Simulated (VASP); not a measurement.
# TiO2 (I4_1/amd) in VASP: settings compared

The runs below take TiO2 through relaxation of cell and atoms, with PBE, PBE+D3(BJ).

All numbers are computed with VASP 6.6.1; they aren't measurements. Logs are shortened: lines on timing, memory, paths and dates and some standing lists are left out, and cuts for length are marked.

## 1. The cell of the first run

The structure is tetragonal, space group I4_1/amd (No. 141). Conventional cell: a = 3.784 Å, b = 3.784 Å, c = 9.515 Å, α = 90.00°, β = 90.00°, γ = 90.00°. Within 2.6 Å of Ti (site symmetry -4m2) lie 6 O at 1.93 to 1.98 Å. O (site symmetry 2mm) has 3 Ti at 1.93 to 1.98 Å and 2 O at 2.47 Å within 2.6 Å.

## 2. Relaxation of cell and atoms, PBE

Input file INCAR:

```
PREC     = Accurate       # precision mode
ENCUT    = 600            # plane-wave cutoff, eV
EDIFF    = 1E-6           # SCF threshold, eV
ISMEAR   = -1             # smearing method
SIGMA    = 0.05           # smearing width, eV
LREAL    = False          # projectors in reciprocal space
LASPH    = True           # aspherical terms in the spheres
NELM     = 60             # most SCF steps
ALGO     = Normal         # electronic algorithm
ISIF     = 3              # what is computed and relaxed
LWAVE    = False          # write WAVECAR
LCHARG   = False          # write CHGCAR
GGA      = PE             # functional
IBRION   = 2              # ionic algorithm
NSW      = 60             # ionic steps
EDIFFG   = -0.01          # ionic threshold
```

Input file KPOINTS:

```
Automatic mesh
0
Gamma
  10 10 10
```

Input file POSCAR:

```
TiO2
1.0
   -1.8921000000      1.8921000000      4.7573000000
    1.8921000000     -1.8921000000      4.7573000000
    1.8921000000      1.8921000000     -4.7573000000
Ti O
2 4
Direct
    0.7500000000      0.2500000000      0.5000000000
    0.0000000000      0.0000000000      0.0000000000
    0.7919000000      0.7919000000      0.0000000000
    0.5419000000      0.0419000000      0.5000000000
    0.9581000000      0.4581000000      0.5000000000
    0.2081000000      0.2081000000      0.0000000000
```

Potentials or basis: VASP PAW PBE potentials, release 64 (Ti_sv, O).

The run is started by

```bash
$ cat potpaw_PBE.64/Ti_sv/POTCAR potpaw_PBE.64/O/POTCAR > POTCAR
$ mpirun -np 1 vasp_std > vasp.out
```

OUTCAR:

```text
PREC = Accurate
   ENCUT = 600
   EDIFF = 1E-6
   ISMEAR = -1
   LREAL = False
   LASPH = True
   NELM = 60
   ISIF = 3
   GGA = PE
   IBRION = 2
   NSW = 60
   EDIFFG = -0.01

 ion  position               nearest neighbor table
   1  0.750  0.250  0.500-   3 1.93   6 1.93   3 1.93   6 1.93   5 1.98   4 1.98
   2  0.000  0.000  0.000-   4 1.93   5 1.93   4 1.93   5 1.93   3 1.98   6 1.98
   3  0.792  0.792  0.000-   1 1.93   1 1.93   2 1.98
   4  0.542  0.042  0.500-   2 1.93   2 1.93   1 1.98
   5  0.958  0.458  0.500-   2 1.93   2 1.93   1 1.98
   6  0.208  0.208  0.000-   1 1.93   1 1.93   2 1.98

  LATTYP: Found a body centered tetragonal cell.
 ALAT       =     3.7842000000
 C/A-ratio  =     2.5142962846

  Lattice vectors:

 A1 = (  -1.8921000000,   1.8921000000,   4.7573000000)
 A2 = (   1.8921000000,  -1.8921000000,   4.7573000000)
 A3 = (   1.8921000000,   1.8921000000,  -4.7573000000)

Analysis of symmetry for initial positions (statically):
=====================================================================
 Subroutine PRICEL returns:
 Original cell was already a primitive cell.

 Routine SETGRP: Setting up the symmetry group for a
 body centered tetragonal supercell.

 Subroutine GETGRP returns: Found 16 space group operations
 (whereof  8 operations were pure point group operations)
 out of a pool of 16 trial point group operations.

The static configuration has the point symmetry D_2d.
 The point group associated with its full space group is D_4h.

Analysis of symmetry for dynamics (positions and initial velocities):
=====================================================================
 Subroutine PRICEL returns:
 Original cell was already a primitive cell.

 Routine SETGRP: Setting up the symmetry group for a
 body centered tetragonal supercell.

 Subroutine GETGRP returns: Found 16 space group operations
 (whereof  8 operations were pure point group operations)
 out of a pool of 16 trial point group operations.

The dynamic configuration has the point symmetry D_2d.
 The point group associated with its full space group is D_4h.

 Subroutine INISYM returns: Found 16 space group operations
 (whereof  8 operations are pure point group operations),
 and found     1 'primitive' translations

----------------------------------------------------------------------------------------

                                     Primitive cell

  volume of cell :      68.1253

  direct lattice vectors                    reciprocal lattice vectors
    -1.892100000  1.892100000  4.757300000     0.000000000  0.264256646  0.105101633
     1.892100000 -1.892100000  4.757300000     0.264256646  0.000000000  0.105101633
     1.892100000  1.892100000 -4.757300000     0.264256646  0.264256646  0.000000000

  length of vectors
     5.458203744  5.458203744  5.458203744     0.284390450  0.284390450  0.373715333

  position of ions in fractional coordinates (direct lattice)
     0.750000000  0.250000000  0.500000000
     0.000000000  0.000000000  0.000000000
     0.791900000  0.791900000  0.000000000
     0.541900000  0.041900000  0.500000000
     0.958100000  0.458100000  0.500000000
     0.208100000  0.208100000  0.000000000

  ion indices of the primitive-cell ions
   primitive index   ion index
                 1           1
                 2           2
                 3           3
                 4           4
                 5           5
                 6           6

----------------------------------------------------------------------------------------

 KPOINTS: Automatic mesh

Automatic generation of k-mesh.
 Grid dimensions read from file:
 generate k-points for:   10   10   10

 Generating k-lattice:

  Cartesian coordinates                     Fractional coordinates (reciprocal lattice)
     0.000000000  0.026425665  0.010510163     0.100000000  0.000000000  0.000000000
     0.026425665  0.000000000  0.010510163     0.000000000  0.100000000  0.000000000
     0.026425665  0.026425665  0.000000000     0.000000000  0.000000000  0.100000000

  Length of vectors
     0.028439045  0.028439045  0.037371533

  Shift w.r.t. Gamma in fractional coordinates (k-lattice)
     0.000000000  0.000000000  0.000000000

 Subroutine IBZKPT returns following result:
 ===========================================

 Found    102 irreducible k-points:

 Following reciprocal coordinates:
            Coordinates               Weight
  0.000000  0.000000  0.000000      1.000000
  0.100000 -0.000000  0.000000      8.000000
  0.200000 -0.000000  0.000000      8.000000
  0.300000 -0.000000  0.000000      8.000000
  0.400000  0.000000  0.000000      8.000000
  0.500000  0.000000  0.000000      4.000000
[... 16 lines left out ...]
  0.300000  0.300000  0.000000      8.000000
  0.400000  0.300000  0.000000     16.000000
 [... further k-points ...]
   k-points           NKPTS =    102   k-points in BZ     NKDIM =    102   number of bands    NBANDS=     28
   number of dos      NEDOS =    301   number of ions     NIONS =      6
   total plane-waves  NPLWV = 110592
   dimension x,y,z NGX =    48 NGY =   48 NGZ =   48
   dimension x,y,z NGXF=    96 NGYF=   96 NGZF=   96
   ions per type =               2   4
   NGX,Y,Z   is equivalent  to a cutoff of  14.62, 14.62, 14.62 a.u.
   NGXF,Y,Z  is equivalent  to a cutoff of  29.24, 29.24, 29.24 a.u.
 SYSTEM =  unknown system
   PREC   = accura    normal or accurate (medium, high low for compatibility)
   ISTART =      0    job   : 0-new  1-cont  2-samecut
   ICHARG =      2    charge: 1-file 2-atom 10-const
   ISPIN  =      1    spin polarized calculation?
   LNONCOLLINEAR =      F non collinear calculations
   LSORBIT =      F    spin-orbit coupling
   LASPH  =      T    aspherical Exc in radial PAW
   ENCUT  =  600.0 eV  44.10 Ry    6.64 a.u.  10.90 10.90 10.90*2*pi/ulx,y,z
   NELM   =     60;   NELMIN=  2; NELMDL= -5     # of ELM steps
   EDIFF  = 0.1E-05   stopping-criterion for ELM
   LREAL  =      F    real-space projection
   EDIFFG = -.1E-01   stopping-criterion for IOM
   NSW    =     60    number of steps for IOM
   IBRION =      2    ionic relax: 0-MD 1-quasi-New 2-CG
   NFREE  =      1    steps in history (QN), initial steepest desc. (CG)
   ISIF   =      3    stress and relaxation
   ISYM   =      2    0-nonsym 1-usesym 2-fastsym
   POTIM  = 0.5000    time-step for ionic-motion
   TEBEG  =    0.0;   TEEND  =   0.0 temperature during run
   PSTRESS=    0.0 pullay stress
   NELECT =      48.0000    total number of electrons
   NUPDOWN=      -1.0000    fix difference up-down
   EMIN   =  10.00;   EMAX   =-10.00  energy-range for DOS
   EFERMI =   0.00;   METHOD = LEGACY
   ISMEAR =    -1;   SIGMA  =   0.05  broadening in eV -4-tet -1-fermi 0-gaus
   EFERMI_NEDOS =   21; number of points for ismear=-14 and -15
   IALGO  =     38    algorithm
   IMIX   =      4    mixing-type and parameters
     AMIX     =   0.40;   BMIX     =  1.00
     AMIX_MAG =   1.60;   BMIX_MAG =  1.00
  volume/ion in A,a.u.               =      11.35        76.62
  Fermi-wavevector in a.u.,A,eV,Ry     =   1.456752  2.752862 28.873289  2.122127
  Thomas-Fermi vector in A             =   2.573634
   LORBIT       =      0    0 simple, 1 ext, 2 COOP (PROOUT), +10 PAW based schemes
   GGA     = PE    functional components
   LHFCALC =     F    Hartree Fock is set to
   AEXX    =    0.0000 exact exchange contribution
   IVDW    =     0    specifies the selected vdW correction
   LEPSILON=     F    determine dielectric tensor
   LRPA    =     F    only Hartree local field effects (RPA)
 conjugate gradient relaxation of ions
 non-spin polarized calculation
  energy-cutoff  :      600.00
  volume of cell :       68.13
 maximum number of plane-waves:      2300
 NGX is ok and might be reduce to    48

--------------------------------------- Ionic step        1  -------------------------------------------

 number of electron      47.9999997 magnetization

 Free energy of the ion-electron system (eV)
  ---------------------------------------------------
  ext. energy  EPLUGINS =         0.00000000
  ---------------------------------------------------
  free energy    TOTEN  =       -53.83472548 eV

  energy without entropy =      -53.83472548  energy(sigma->0) =      -53.83472548

------------------------ aborting loop because EDIFF is reached ----------------------------------------

  FORCE on cell =-STRESS in cart. coord.  units (eV):
  Direction    XX          YY          ZZ          XY          YZ          ZX
  --------------------------------------------------------------------------------------
  -------------------------------------------------------------------------------------
  Total        2.2240639      2.2240639      2.8117559      0.0000000      0.0000000      0.0000000
  in kB       52.3057138     52.3057138     66.1271036      0.0000000      0.0000000      0.0000000
  external PRESSURE =      56.9128437 kB  Pullay stress =       0.0000000 kB
[... 101 lines left out ...]
  FREE ENERGIE OF THE ION-ELECTRON SYSTEM (eV)
  ---------------------------------------------------
  free  energy   TOTEN  =       -53.8654694274 eV

  energy  without entropy=      -53.8654694273  energy(sigma->0) =      -53.86546943

[... ionic steps 4 to 7 ...]

--------------------------------------- Ionic step        8  -------------------------------------------

 number of electron      47.9999999 magnetization

------------------------ aborting loop because EDIFF is reached ----------------------------------------
[... 75 lines left out ...]
--------------------------------------- Ionic step       10  -------------------------------------------

 number of electron      47.9999998 magnetization

 Free energy of the ion-electron system (eV)
  ---------------------------------------------------
  ext. energy  EPLUGINS =         0.00000000
  ---------------------------------------------------
  free energy    TOTEN  =       -53.86893187 eV

  energy without entropy =      -53.86893187  energy(sigma->0) =      -53.86893187

 E-fermi :   4.2253     XC(G=0): -10.5821

 val. band max:        3.1237767712   @ k =  -0.4000   0.4000   0.0000
 cond. band min:       5.2292264331   @ k =   0.0000   0.0000   0.0000
 fundamental gap:      2.1054496619
 Fermi energy:         4.2253327666

 k-point     1 :       0.0000    0.0000    0.0000
  band No.  band energies     occupation
      1     -53.3433      2.00000
      2     -53.2928      2.00000
      3     -29.7690      2.00000
      4     -29.5526      2.00000
      5     -29.5526      2.00000
      6     -29.4917      2.00000
[... 733 lines left out ...]
     27       6.5404      0.00000
     28       6.6959      0.00000

 [... further k-points ...]

------------------------ aborting loop because EDIFF is reached ----------------------------------------

  FORCE on cell =-STRESS in cart. coord.  units (eV):
  Direction    XX          YY          ZZ          XY          YZ          ZX
  --------------------------------------------------------------------------------------
  -------------------------------------------------------------------------------------
  Total        0.0228669      0.0228669     -0.0046579      0.0000000      0.0000000      0.0000000
  in kB        0.5223510      0.5223510     -0.1064006      0.0000000      0.0000000      0.0000000
  external PRESSURE =       0.3127671 kB  Pullay stress =       0.0000000 kB
[... 21 lines left out ...]
  FREE ENERGIE OF THE ION-ELECTRON SYSTEM (eV)
  ---------------------------------------------------
  free  energy   TOTEN  =       -53.8689318711 eV

  energy  without entropy=      -53.8689318711  energy(sigma->0) =      -53.86893187

 reached required accuracy - stopping structural energy minimisation
```

Wall time 31 min (1 thread of Intel Xeon Platinum 8488C (Sapphire Rapids), shared host); peak memory 0.51 GiB.

What came out:

* Free energy: -53.8689 eV
* Relaxed volume: 11.69 Å³/atom
* Relaxed cell: a = 5.548 Å, b = 5.548 Å, c = 5.548 Å, α = 139.92°, β = 139.92°, γ = 57.97°
* Space group after relaxing (to 0.1 Å): I4_1/amd (No. 141)
* Energy gained by relaxing: 5.7 meV/atom
* Ionic steps: 10
* Pressure after relaxing: 0.0 GPa
* Largest force after relaxing: 0.007 eV/Å
* Band gap on the k mesh: 2.11 eV (least direct gap 2.40 eV)

Forces on the atoms (eV/Å):
```
Ti   0.000  0.000  0.000
Ti   0.000  0.000  0.000
O    0.000  0.000  0.007
O    0.000  0.000  0.007
O    0.000  0.000 -0.007
O    0.000  0.000 -0.007
```

Step by step:
```tsv
step	energy change (eV)	largest force (eV/Å)	pressure (GPa)	volume (Å³)
1	0.0000	0.1231	5.69	68.13
2	0.0193	0.3205	-6.32	72.18
3	-0.0307	0.0862	0.04	69.86
4	-0.0307	0.0821	0.11	69.83
5	-0.0317	0.0438	0.12	69.91
6	-0.0323	0.0071	0.05	70.01
7	-0.0330	0.0001	-0.08	70.08
8	-0.0339	0.0215	-0.45	70.27
9	-0.0341	0.0026	0.30	70.06
10	-0.0342	0.0066	0.03	70.14
```

Final structure:
```xyz
6
Lattice="-1.9008 1.9008 4.8529 1.9008 -1.9008 4.8529 1.9008 1.9008 -4.8529" Properties=species:S:1:pos:R:3 pbc="T T T"
Ti    0.0000    1.9008    2.4264
Ti    0.0000    0.0000    0.0000
O     0.0000    0.0000    7.7009
O     0.0000    1.9008    0.4215
O     0.0000    1.9008    4.4313
O     0.0000    0.0000    2.0049
```

A k mesh can miss the band edges. PBE usually gives volumes a little too large and moduli too small.

## 3. Relaxation of cell and atoms, PBE+D3(BJ)

Input file INCAR:

```
SYSTEM = TiO2
  PREC = Accurate
  ENCUT = 600
  EDIFF = 1E-6
  ISMEAR = -1
  SIGMA = 0.05
  LREAL = .FALSE.
  LASPH = .TRUE.
  NELM = 100
  ALGO = Normal
  ISIF = 3
  LWAVE = .FALSE.
  LCHARG = .FALSE.
  GGA = PE
  IVDW = 12
  IBRION = 2
  NSW = 60
  EDIFFG = -0.01
```

Input file KPOINTS:

```
Automatic mesh
0
G
  10 10 10
  0 0 0
```

POSCAR is that of step 2.

Potentials or basis: VASP PAW PBE potentials, release 64 (Ti_sv, O).

The run is started by

```bash
$ cat potpaw_PBE.64/Ti_sv/POTCAR potpaw_PBE.64/O/POTCAR > POTCAR
$ mpirun -np 1 vasp_std > vasp.out
```

Wall time 13 min (1 thread of Intel Xeon Platinum 8488C (Sapphire Rapids), shared host); peak memory 0.48 GiB.

It converged, with:

```
Free energy                           : -55.1959 eV
Relaxed volume                        : 11.46 Å³/atom
Relaxed cell                          : a = 5.482 Å, b = 5.482 Å, c = 5.482 Å, α = 139.53°, β = 139.53°, γ = 58.56°
Space group after relaxing (to 0.1 Å) : I4_1/amd (No. 141)
Energy gained by relaxing             : 0.9 meV/atom
Ionic steps                           : 4
Pressure after relaxing               : 0.0 GPa
Largest force after relaxing          : 0.008 eV/Å
Band gap on the k mesh                : 2.08 eV (least direct gap 2.43 eV)
Dispersion energy per atom            : -0.224 eV
```

Forces in eV/Å, atoms in the order of the input:
```
Ti   0.000  0.000  0.000
Ti   0.000  0.000  0.000
O    0.000  0.000  0.008
O    0.000  0.000  0.008
O    0.000  0.000 -0.008
O    0.000  0.000 -0.008
```

Stress tensor (GPa, compression positive):
```
-0.03  0.00  0.00
 0.00 -0.03  0.00
 0.00  0.00  0.06
```

The path:
```
step  energy change (eV)  largest force (eV/Å)  pressure (GPa)  volume (Å³)
   1              0.0000                0.1297            2.23        68.13
   2              0.0045                0.1499           -2.96        69.69
   3             -0.0055                0.0055           -0.06        68.78
   4             -0.0056                0.0083            0.00        68.75
```

Final structure:
```
Ti O
1.0
    -1.89590    1.89590    4.78176
     1.89590   -1.89590    4.78176
     1.89590    1.89590   -4.78176
Ti O
2 4
Direct
  0.75000 0.25000 0.50000
  0.00000 0.00000 0.00000
  0.79159 0.79159 0.00000
  0.54159 0.04159 0.50000
  0.95841 0.45841 0.50000
  0.20841 0.20841 0.00000
```

Levels at points of the mesh, in eV from the valence-band top:
```csv
k point,band 20,band 21,band 22,band 23,band 24,band 25,band 26,band 27,band 28
"(0.00, 0.00, 0.00)",-0.78,-0.78,-0.78,-0.46,-0.46,2.08,2.80,3.92,3.92
"(0.50, 0.00, 0.00)",-1.94,-1.94,-0.94,-0.87,-0.64,3.19,3.50,3.50,3.60
"(0.50, 0.50, 0.00)",-2.64,-2.06,-2.06,-0.03,-0.03,3.29,3.29,3.76,3.76
"(0.50, 0.50, 0.50)",-1.35,-1.27,-1.27,-0.13,-0.13,2.43,2.43,3.71,3.71
```

A k mesh can miss the band edges. Zero-point motion and thermal expansion aren't in these numbers.
